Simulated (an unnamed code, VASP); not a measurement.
Two plane-wave programs on Li4NbO4

INCAR

```
SYSTEM = Li4NbO4
ALGO = Normal ; EDIFF = 1E-6
ENCUT = 520 ; GGA = PS
ISIF = 2 ; ISMEAR = 0
LASPH = .TRUE. ; LCHARG = .TRUE.
LELF = .TRUE. ; LREAL = .FALSE.
LVHAR = .TRUE. ; LWAVE = .FALSE.
NBANDS = 34 ; NELM = 60
PREC = Accurate ; SIGMA = 0.05
```

KPOINTS

```
k-points
0
G
  10 10 10
  0 0 0
```

POSCAR

```
Li4NbO4
1.0
   -3.8119495391      3.8119495391      1.6301049253
    3.8119495391     -3.8119495391      1.6301049253
    3.8119495391      3.8119495391     -1.6301049253
Li Nb O
4 1 4
Direct
    0.4138386208      0.0776443859      0.4914830067
    0.8426719780      0.3341549847      0.1768269627
    0.1573280220      0.6658450153      0.8231730373
    0.6658450153      0.8426719780      0.5085169933
    0.0000000000      0.0000000000      0.0000000000
    0.7589255465      0.0797104317      0.8386359782
    0.9202895683      0.7589255465      0.6792151148
    0.0797104317      0.2410744535      0.3207848852
    0.2410744535      0.9202895683      0.1613640218
```

Input for the unnamed code:

```yaml
crystal:
  lattice:
    - [-3.8119495391, 3.8119495391, 1.6301049253]
    - [3.8119495391, -3.8119495391, 1.6301049253]
    - [3.8119495391, 3.8119495391, -1.6301049253]
  atoms:
    - { symbol: Li, position: [0.4138386208, 0.0776443859, 0.4914830067] }
    - { symbol: Li, position: [0.842671978, 0.3341549847, 0.1768269627] }
    - { symbol: Li, position: [0.157328022, 0.6658450153, 0.8231730373] }
    - { symbol: Li, position: [0.6658450153, 0.842671978, 0.5085169933] }
    - { symbol: Nb, position: [0.0, 0.0, 0.0] }
    - { symbol: O, position: [0.7589255465, 0.0797104317, 0.8386359782] }
    - { symbol: O, position: [0.9202895683, 0.7589255465, 0.6792151148] }
    - { symbol: O, position: [0.0797104317, 0.2410744535, 0.3207848852] }
    - { symbol: O, position: [0.2410744535, 0.9202895683, 0.1613640218] }
basis:
  ecutwfc: 420
kpoints:
  mp_grid: { grid: [10, 10, 10] }
hamiltonian:
  xc: pbesol
  pseudopotentials: { kind: paw, paw: { folder: soft_1 } }
scf:
  occupations: { method: gaussian, width: 0.05 }
output:
  forces: true
  stress: true
  eigenvalues: true
  write_density: true
  write_potential: true
  elf: true
  volumetric_format: npy
```

Alike in both runs: task single point; functional PBEsol; k mesh 10 × 10 × 10; occupations gaussian, width 0.05 eV; no spin polarisation.

|  | VASP | unnamed code |
| --- | --- | --- |
| version | VASP 6.6.1 | unnamed code |
| potentials or method | VASP PAW PBE potentials, release 64 (Li_sv, Nb_sv, O) | scalar-relativistic, plane waves, PAW |
| plane-wave cutoff (eV) | 520 | 420 |
| valence electrons in the cell | 49 | 49 |

```tsv
	VASP	unnamed code	unnamed code less VASP
rms of the force components (eV/Å)	0.542	0.545	+0.0028
```

VASP's potentials were made for PBE, not for PBEsol, and the unnamed code warns of the same on its side. Atom by atom the forces differ by 0.018 eV/Å (rms over components). With one functional, cell and mesh, what is left measures potentials, basis and numerics.

Noted on VASP's run: the cutoff is under 1.25 times that of the potentials, so the pressure is a little rough.

Cost of the runs:

|  | unnamed code | VASP |
| --- | --- | --- |
| wall time | 25 s | not given |
| run on | 4 threads | 1 core |
| processor | Arm Neoverse V2 | virtual AMD Turin |
| launch command | `dft run input.yaml --threads 4 --pin off --max-ram 8192MiB --backend cpu --events-out ev --progress --plain --runs-dir out` | `mpirun -np 1 vasp_std > vasp.out` |

Each run was timed once on a shared host, so it is rough. A time includes anything else that the run computed. The unnamed code was a development build. These times show the scale of the cost.
